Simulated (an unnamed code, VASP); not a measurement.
**AlNi in VASP and in the unnamed code**

```xyz
2
Lattice="2.8618 0.0000 0.0000 0.0000 2.8618 0.0000 0.0000 0.0000 2.8618" Properties=species:S:1:pos:R:3 pbc="T T T"
Al   -0.0760   -0.0380    0.0000
Ni    1.4658    1.4484    1.4309
```

Change from the starting cell: mode 4 frozen in at -0.076 Å and mode 5 at -0.038 Å (largest displacements).

Alike in both runs: task single point; functional PBEsol; k mesh 16 × 16 × 16; occupations gaussian, width 0.15 eV; no spin polarisation.

|  | VASP | unnamed code |
| --- | --- | --- |
| version | VASP 6.6.1 | unnamed code |
| potentials or method | VASP PAW PBE potentials, release 64 (Al, Ni) | scalar-relativistic, plane waves, PAW |
| plane-wave cutoff (eV) | 520 | 520 |
| valence electrons in the cell | 13 | 21 |

|  | VASP | unnamed code | unnamed code less VASP |
| --- | --- | --- | --- |
| gap on the k mesh at the Fermi level (eV) | none | none | - |
| pressure (GPa) | 1.1 | 1.1 | -0.03 |
| traceless stress, the component that is largest in VASP (GPa) | 0.94 | 0.93 | -0.010 |
| rms of the force components (eV/Å) | 0.456 | 0.452 | -0.0037 |

VASP's potentials were made for PBE, not for PBEsol, and the unnamed code warns of the same on its side. Atom by atom the forces differ by 0.004 eV/Å (rms over components). A gap of «none» marks a metal or a gap that the smearing closes. VASP's potentials hold 13 valence electrons a cell and the unnamed code's 21, so a difference there can come from the potentials and not from the codes.

Run times:

- unnamed code: 49 s of wall time on 2 threads of an Arm Neoverse N1, started by `dft run input.yaml --threads 2 --pin off --max-ram 4096MiB --backend cpu --events-out ev --progress --plain --runs-dir out`.

Each time is that of a single run on a host shared with other jobs, which can slow it. A run may also have computed things that aren't shown. The unnamed code was a development build.
